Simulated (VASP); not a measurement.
**WSe2: single point with PBEsol**

The system is WSe2, a slab with vacuum.

```
CELL_PARAMETERS angstrom
3.27013 0.00000 0.00000
-1.63507 2.83202 0.00000
0.00000 0.00000 30.51291
ATOMIC_POSITIONS crystal
Se 0.33333 0.66667 0.38291
Se 0.33333 0.66667 0.49255
W 0.66667 0.33333 0.43773
```

```json
{
  "Program": "VASP 6.6.1",
  "Task": "single point",
  "Functional": "PBEsol",
  "Potentials or basis": "VASP PAW PBE potentials, release 64 (Se, W_sv)",
  "Cutoff": "400 eV",
  "k mesh": "12 × 12 × 1",
  "Occupations": "gaussian, width 0.02 eV",
  "Spin": "no spin polarisation",
  "Dipole correction": "yes",
  "Further INCAR settings": "ALGO = Normal; EDIFF = 1e-06; NBANDS = 20; NELMDL = -8"
}
```

```
Largest force          : 0.063 eV/Å
Band gap on the k mesh : 1.69 eV
```

Forces on the atoms (eV/Å):
```
Se   0.000  0.000 -0.063
Se   0.000  0.000  0.063
W    0.000  0.000  0.000
```

Levels at points of the mesh, in eV from the valence-band top:
| k point | band 11 | band 12 | band 13 | band 14 | band 15 | band 16 |
| --- | --- | --- | --- | --- | --- | --- |
| (0.00, 0.00, 0.00) | -1.18 | -1.18 | -0.41 | 3.06 | 3.06 | 3.26 |
| (0.50, 0.00, 0.00) | -2.18 | -1.02 | -0.85 | 2.53 | 2.86 | 3.76 |

It took 4 min on 1 thread of Intel(R) Xeon(R) Processor (Emerald Rapids), with other jobs on the host, peak memory 0.35 GiB.

Caveat: the PAW data sets were made with another functional, which shifts forces and pressure a little; spin-orbit coupling is left out, which moves the levels of the heavy elements.
